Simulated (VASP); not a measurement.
# Li2O (Fm-3m) in VASP: a series of runs

Li2O is run at these levels: r2SCAN; tasks: single point, relaxation of volume and atoms at fixed shape.

All numbers are computed with VASP 6.6.1; they aren't measurements. Logs are shortened: lines on timing, memory, paths and dates and some standing lists are left out, and cuts for length are marked.

## Step 1: The cell of the first run

It takes space group Fm-3m (No. 225, cubic). The conventional cell has a = 4.572 Å, b = 4.572 Å, c = 4.572 Å, α = 90.00°, β = 90.00°, γ = 90.00°. Within 2.6 Å of Li (site symmetry -43m) lie 4 O at 1.98 Å and 6 Li at 2.29 Å. O (site symmetry m-3m) has 8 Li at 1.98 Å within 2.6 Å.

## Step 2: Single point, r2SCAN

File POSCAR:

```
Li2O
1.0
    0.0000000000      2.2860093092      2.2860093092
    2.2860093092      0.0000000000      2.2860093092
    2.2860093092      2.2860093092      0.0000000000
Li O
2 1
Direct
    0.2500000000      0.2500000000      0.2500000000
    0.7500000000      0.7500000000      0.7500000000
    0.0000000000      0.0000000000      0.0000000000
```

File INCAR.step1:

```
SYSTEM = Li2O
ALGO = Normal
EDIFF = 1E-5
ENCUT = 830
GGA = PE
GGA_COMPAT = .False.
ISMEAR = 0
LASPH = .True.
LCHARG = .False.
LREAL = .False.
LWAVE = .True.
NBANDS = 13
NELM = 120
PREC = Accurate
SIGMA = 0.01
```

File INCAR.step2:

```
SYSTEM = Li2O
ALGO = Normal
EDIFF = 1E-6
ENCUT = 830
GGA_COMPAT = .False.
ISIF = 2
ISMEAR = 0
ISTART = 1
LASPH = .True.
LCHARG = .False.
LMIXTAU = .True.
LREAL = .False.
LWAVE = .False.
METAGGA = R2SCAN
NBANDS = 13
NELM = 120
PREC = Accurate
SIGMA = 0.01
```

File KPOINTS:

```
k-points
0
Gamma
  8 8 8
  0 0 0
```

Potentials or basis: VASP PAW PBE potentials, release 64 (Li_sv, O).

Command:

```sh
cat potpaw_PBE.64/Li_sv/POTCAR potpaw_PBE.64/O/POTCAR > POTCAR
cp INCAR.step1 INCAR
mpirun -np 1 vasp_std > vasp.out
cp INCAR.step2 INCAR
mpirun -np 1 vasp_std > vasp.out
```

OUTCAR:

```text
SYSTEM = Li2O
   EDIFF = 1E-6
   ENCUT = 830
   ISIF = 2
   ISMEAR = 0
   ISTART = 1
   LASPH = .True.
   LREAL = .False.
   METAGGA = R2SCAN
   NELM = 120
   PREC = Accurate

 ion  position               nearest neighbor table
   1  0.250  0.250  0.250-   3 1.98   3 1.98   3 1.98   3 1.98   2 2.29   2 2.29   2 2.29   2 2.29
                             2 2.29   2 2.29
   2  0.750  0.750  0.750-   3 1.98   3 1.98   3 1.98   3 1.98   1 2.29   1 2.29   1 2.29   1 2.29
                             1 2.29   1 2.29
   3  0.000  0.000  0.000-   2 1.98   2 1.98   2 1.98   1 1.98   2 1.98   1 1.98   1 1.98   1 1.98

  LATTYP: Found a face centered cubic cell.
 ALAT       =     4.5720186184

  Lattice vectors:

 A1 = (   0.0000000000,   2.2860093092,   2.2860093092)
 A2 = (   2.2860093092,   0.0000000000,   2.2860093092)
 A3 = (   2.2860093092,   2.2860093092,   0.0000000000)

Analysis of symmetry for initial positions (statically):
=====================================================================
 Subroutine PRICEL returns:
 Original cell was already a primitive cell.

 Routine SETGRP: Setting up the symmetry group for a
 face centered cubic supercell.

 Subroutine GETGRP returns: Found 48 space group operations
 (whereof 48 operations were pure point group operations)
 out of a pool of 48 trial point group operations.

The static configuration has the point symmetry O_h .

Analysis of symmetry for dynamics (positions and initial velocities):
=====================================================================
 Subroutine PRICEL returns:
 Original cell was already a primitive cell.

 Routine SETGRP: Setting up the symmetry group for a
 face centered cubic supercell.

 Subroutine GETGRP returns: Found 48 space group operations
 (whereof 48 operations were pure point group operations)
 out of a pool of 48 trial point group operations.

The dynamic configuration has the point symmetry O_h .

 Subroutine INISYM returns: Found 48 space group operations
 (whereof 48 operations are pure point group operations),
 and found     1 'primitive' translations

----------------------------------------------------------------------------------------

                                     Primitive cell

  volume of cell :      23.8926

  direct lattice vectors                    reciprocal lattice vectors
     0.000000000  2.286009309  2.286009309    -0.218721769  0.218721769  0.218721769
     2.286009309  0.000000000  2.286009309     0.218721769 -0.218721769  0.218721769
     2.286009309  2.286009309  0.000000000     0.218721769  0.218721769 -0.218721769

  length of vectors
     3.232905369  3.232905369  3.232905369     0.378837217  0.378837217  0.378837217

  position of ions in fractional coordinates (direct lattice)
     0.250000000  0.250000000  0.250000000
     0.750000000  0.750000000  0.750000000
     0.000000000  0.000000000  0.000000000

  ion indices of the primitive-cell ions
   primitive index   ion index
                 1           1
                 2           2
                 3           3

----------------------------------------------------------------------------------------

 KPOINTS: k-points

Automatic generation of k-mesh.
 Grid dimensions read from file:
 generate k-points for:    8    8    8

 Generating k-lattice:

  Cartesian coordinates                     Fractional coordinates (reciprocal lattice)
    -0.027340221  0.027340221  0.027340221     0.125000000  0.000000000  0.000000000
     0.027340221 -0.027340221  0.027340221     0.000000000  0.125000000  0.000000000
     0.027340221  0.027340221 -0.027340221     0.000000000  0.000000000  0.125000000

  Length of vectors
     0.047354652  0.047354652  0.047354652

  Shift w.r.t. Gamma in fractional coordinates (k-lattice)
     0.000000000  0.000000000  0.000000000

 Subroutine IBZKPT returns following result:
 ===========================================

 Found     29 irreducible k-points:

 Following reciprocal coordinates:
            Coordinates               Weight
  0.000000  0.000000  0.000000      1.000000
  0.125000  0.000000  0.000000      8.000000
  0.250000  0.000000  0.000000      8.000000
  0.375000  0.000000  0.000000      8.000000
  0.500000  0.000000  0.000000      4.000000
  0.125000  0.125000  0.000000      6.000000
[... 16 lines left out ...]
  0.500000  0.250000  0.125000     48.000000
 -0.375000  0.250000  0.125000     24.000000
 [... further k-points ...]
   k-points           NKPTS =     29   k-points in BZ     NKDIM =     29   number of bands    NBANDS=     13
   number of dos      NEDOS =    301   number of ions     NIONS =      3
   total plane-waves  NPLWV =  27000
   dimension x,y,z NGX =    30 NGY =   30 NGZ =   30
   dimension x,y,z NGXF=    60 NGYF=   60 NGZF=   60
   ions per type =               2   1
   NGX,Y,Z   is equivalent  to a cutoff of  15.43, 15.43, 15.43 a.u.
   NGXF,Y,Z  is equivalent  to a cutoff of  30.85, 30.85, 30.85 a.u.
 SYSTEM =  Li2O
   PREC   = accura    normal or accurate (medium, high low for compatibility)
   ISTART =      1    job   : 0-new  1-cont  2-samecut
   ICHARG =      0    charge: 1-file 2-atom 10-const
   ISPIN  =      1    spin polarized calculation?
   LNONCOLLINEAR =      F non collinear calculations
   LSORBIT =      F    spin-orbit coupling
   LASPH  =      T    aspherical Exc in radial PAW
   ENCUT  =  830.0 eV  61.00 Ry    7.81 a.u.   7.59  7.59  7.59*2*pi/ulx,y,z
   NELM   =    120;   NELMIN=  2; NELMDL=  0     # of ELM steps
   EDIFF  = 0.1E-05   stopping-criterion for ELM
   LREAL  =      F    real-space projection
   EDIFFG = 0.1E-04   stopping-criterion for IOM
   NSW    =      0    number of steps for IOM
   IBRION =     -1    ionic relax: 0-MD 1-quasi-New 2-CG
   NFREE  =      0    steps in history (QN), initial steepest desc. (CG)
   ISIF   =      2    stress and relaxation
   ISYM   =      2    0-nonsym 1-usesym 2-fastsym
   POTIM  = 0.5000    time-step for ionic-motion
   TEBEG  =    0.0;   TEEND  =   0.0 temperature during run
   PSTRESS=    0.0 pullay stress
   NELECT =      12.0000    total number of electrons
   NUPDOWN=      -1.0000    fix difference up-down
   EMIN   =  10.00;   EMAX   =-10.00  energy-range for DOS
   EFERMI =   0.00;   METHOD = LEGACY
   ISMEAR =     0;   SIGMA  =   0.01  broadening in eV -4-tet -1-fermi 0-gaus
   EFERMI_NEDOS =   21; number of points for ismear=-14 and -15
   IALGO  =     38    algorithm
   IMIX   =      4    mixing-type and parameters
     AMIX     =   0.40;   BMIX     =  1.00
     AMIX_MAG =   1.60;   BMIX_MAG =  1.00
  volume/ion in A,a.u.               =       7.96        53.75
  Fermi-wavevector in a.u.,A,eV,Ry     =   1.301309  2.459118 23.040192  1.693406
  Thomas-Fermi vector in A             =   2.432451
   LORBIT       =      0    0 simple, 1 ext, 2 COOP (PROOUT), +10 PAW based schemes
   METAGGA = R2SCAN    functional components
   LHFCALC =     F    Hartree Fock is set to
   AEXX    =    0.0000 exact exchange contribution
   IVDW    =     0    specifies the selected vdW correction
   LEPSILON=     F    determine dielectric tensor
   LRPA    =     F    only Hartree local field effects (RPA)
 non-spin polarized calculation
 Gauss-broadening in eV      SIGMA  =   0.01
  energy-cutoff  :      830.00
  volume of cell :       23.89
 maximum number of plane-waves:      1316
   NGX = 15   NGY = 15   NGZ = 15

 number of electron      12.0000003 magnetization

 Free energy of the ion-electron system (eV)
  ---------------------------------------------------
  ext. energy  EPLUGINS =         0.00000000
  ---------------------------------------------------
  free energy    TOTEN  =       -16.84212925 eV

  energy without entropy =      -16.84212925  energy(sigma->0) =      -16.84212925

 E-fermi :   1.1805     XC(G=0): -10.4128

 val. band max:        1.0983664720   @ k =   0.0000   0.0000   0.0000
 cond. band min:       6.8305614512   @ k =   0.5000   0.5000   0.0000
 fundamental gap:      5.7321949791
 Fermi energy:         1.1804722051

 k-point     1 :       0.0000    0.0000    0.0000
  band No.  band energies     occupation
      1     -43.1483      2.00000
      2     -42.7972      2.00000
      3     -15.3207      2.00000
      4       1.0984      2.00000
      5       1.0984      2.00000
      6       1.0984      2.00000
      7       7.4498      0.00000
      8      14.3871      0.00000
      9      14.3871      0.00000
     10      14.3871      0.00000
     11      21.6480      0.00000
     12      21.6480      0.00000
     13      21.6480      0.00000

 k-point     2 :       0.1250    0.0000    0.0000
  band No.  band energies     occupation
      1     -43.1326      2.00000
      2     -42.8085      2.00000
      3     -15.2935      2.00000
      4       0.5958      2.00000
      5       1.0244      2.00000
      6       1.0244      2.00000
      7       7.8528      0.00000
      8      14.4208      0.00000
      9      14.6119      0.00000
     10      14.6119      0.00000
     11      20.1258      0.00000
     12      20.1258      0.00000
     13      22.2150      0.00000

 k-point     3 :       0.2500    0.0000    0.0000
  band No.  band energies     occupation
      1     -43.0890      2.00000
      2     -42.8414      2.00000
      3     -15.2241      2.00000
      4      -0.4518      2.00000
      5       0.8560      2.00000
      6       0.8560      2.00000
      7       8.8555      0.00000
      8      14.2068      0.00000
      9      14.8271      0.00000
     10      14.8271      0.00000
     11      19.3291      0.00000
     12      19.3291      0.00000
     13      23.6341      0.00000

 k-point     4 :       0.3750    0.0000    0.0000
  band No.  band energies     occupation
      1     -43.0267      2.00000
      2     -42.8929      2.00000
      3     -15.1493      2.00000
      4      -1.3522      2.00000
      5       0.7000      2.00000
      6       0.7000      2.00000
      7      10.2071      0.00000
      8      13.3450      0.00000
      9      14.5381      0.00000
     10      14.5381      0.00000
     11      20.0973      0.00000
     12      20.0973      0.00000
     13      25.2331      0.00000

 k-point     5 :       0.5000    0.0000    0.0000
  band No.  band energies     occupation
      1     -42.9584      2.00000
      2     -42.9568      2.00000
      3     -15.1167      2.00000
      4      -1.6958      2.00000
      5       0.6385      2.00000
      6       0.6385      2.00000
      7      11.3887      0.00000
      8      12.2918      0.00000
      9      14.3333      0.00000
     10      14.3333      0.00000
     11      20.8087      0.00000
     12      20.8087      0.00000
     13      26.0421      0.00000
[... 257 lines left out ...]
 k-point    22 :       0.3750    0.2500    0.1250
  band No.  band energies     occupation
      1     -43.0603      2.00000
      2     -42.8617      2.00000
      3     -15.1756      2.00000
      4      -0.5550      2.00000
      5       0.2219      2.00000
      6       0.6676      2.00000
      7       8.8429      0.00000
      8      13.9132      0.00000
      9      15.3340      0.00000
     10      16.5122      0.00000
     11      16.6132      0.00000
     12      22.7955      0.00000
     13      25.1256      0.00000

 k-point    23 :       0.5000    0.2500    0.1250
  band No.  band energies     occupation
      1     -43.0101      2.00000
      2     -42.9030      2.00000
      3     -15.1166      2.00000
      4      -1.1309      2.00000
      5       0.0498      2.00000
      6       0.4436      2.00000
      7       9.5128      0.00000
      8      13.1264      0.00000
      9      15.6044      0.00000
     10      16.0388      0.00000
     11      18.4930      0.00000
     12      22.2513      0.00000
     13      25.4510      0.00000

 k-point    24 :      -0.3750    0.2500    0.1250
  band No.  band energies     occupation
      1     -42.9551      2.00000
      2     -42.9543      2.00000
      3     -15.0909      2.00000
      4      -1.3831      2.00000
      5       0.0825      2.00000
      6       0.2696      2.00000
      7       9.9615      0.00000
      8      12.6718      0.00000
      9      15.5127      0.00000
     10      15.9809      0.00000
     11      20.4150      0.00000
     12      20.7915      0.00000
     13      26.1351      0.00000

 [... further k-points ...]

------------------------ aborting loop because EDIFF is reached ----------------------------------------

  FORCE on cell =-STRESS in cart. coord.  units (eV):
  Direction    XX          YY          ZZ          XY          YZ          ZX
  --------------------------------------------------------------------------------------
  -------------------------------------------------------------------------------------
  Total        0.0430049      0.0430049      0.0430049      0.0000000      0.0000000      0.0000000
  in kB        2.8837991      2.8837991      2.8837991      0.0000000      0.0000000      0.0000000
  external PRESSURE =       2.8837991 kB  Pullay stress =       0.0000000 kB

 VOLUME and BASIS-vectors are now :
 -----------------------------------------------------------------------------
  energy-cutoff  :      830.00
  volume of cell :       23.89
      direct lattice vectors                 reciprocal lattice vectors
     0.000000000  2.286009309  2.286009309    -0.218721769  0.218721769  0.218721769
     2.286009309  0.000000000  2.286009309     0.218721769 -0.218721769  0.218721769
     2.286009309  2.286009309  0.000000000     0.218721769  0.218721769 -0.218721769

 POSITION                                       TOTAL-FORCE (eV/Angst)
 -----------------------------------------------------------------------------------
      1.14300      1.14300      1.14300        -0.000000     -0.000000     -0.000000
      3.42901      3.42901      3.42901         0.000000      0.000000      0.000000
      0.00000      0.00000      0.00000         0.000000     -0.000000      0.000000
 -----------------------------------------------------------------------------------
    total drift:                                0.000000     -0.000000      0.000000

  FREE ENERGIE OF THE ION-ELECTRON SYSTEM (eV)
  ---------------------------------------------------
  free  energy   TOTEN  =       -16.8421292518 eV

  energy  without entropy=      -16.8421292518  energy(sigma->0) =      -16.84212925
```

Wall time 88 s (1 thread of Intel Xeon Platinum 8259CL at 2.50GHz (Skylake/Cascade Lake), shared host); peak memory 0.17 GiB.

What came out:

* Free energy: -16.8421 eV
* Pressure: 0.3 GPa
* Band gap on the k mesh: 5.73 eV (least direct gap 6.35 eV)

Levels at points of the mesh, in eV from the valence-band top:
| k point | band 2 | band 3 | band 4 | band 5 | band 6 | band 7 | band 8 | band 9 | band 10 | band 11 |
| --- | --- | --- | --- | --- | --- | --- | --- | --- | --- | --- |
| (0.00, 0.00, 0.00) | -43.90 | -16.42 | 0.00 | 0.00 | 0.00 | 6.35 | 13.29 | 13.29 | 13.29 | 20.55 |
| (0.50, 0.00, 0.00) | -44.06 | -16.22 | -2.79 | -0.46 | -0.46 | 10.29 | 11.19 | 13.23 | 13.23 | 19.71 |
| (0.50, 0.50, 0.00) | -43.99 | -16.18 | -1.58 | -1.43 | -1.43 | 5.73 | 15.05 | 15.05 | 16.46 | 17.46 |

Caveat: the PAW data sets were made with another functional, which shifts forces and pressure a little. r2SCAN opens gaps a little over a GGA but as a rule still falls short of measured ones.

(Continued in part 2 of 2.)
